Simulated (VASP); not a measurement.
A run of VASP 6.6.1:

Contents of INCAR:

```
  PREC = Accurate
  ENCUT = 500
  EDIFF = 1E-6
  ISMEAR = 0
  SIGMA = 0.1
  LREAL = F
  LASPH = T
  NELM = 120
  ALGO = Normal
  ISIF = 2
  LWAVE = F
  LCHARG = F
  NBANDS = 20
  GGA_COMPAT = F
```

KPOINTS

```
Automatic mesh
0
Gamma
  6 6 6
```

File POSCAR:

```
TaRu
1.0
    3.0075490053      0.0000000000      0.0000000000
    0.0000000000      3.0075490053      0.0000000000
    0.0000000000      0.0000000000      3.3510012983
Ta Ru
1 1
Direct
    0.5000000000      0.5000000000      0.5000000000
    0.0000000000      0.0000000000      0.0000000000
```

Potentials or basis: VASP PAW LDA potentials, release 64 (Ta_pv, Ru_pv).

Run with:

```sh
$ cat potpaw_LDA.64/Ta_pv/POTCAR potpaw_LDA.64/Ru_pv/POTCAR > POTCAR
$ mpirun -np 1 vasp_std > vasp.out
```

Hardware: 1 thread of Intel Xeon 8481C, with other jobs on the host.

**Question.** Estimate the wall time of this run.

**Answer.** Wall time 12 s on 1 thread of Intel Xeon 8481C, with other jobs on the host, peak memory 0.14 GiB. Counts: scf iterations 13, k points 40.
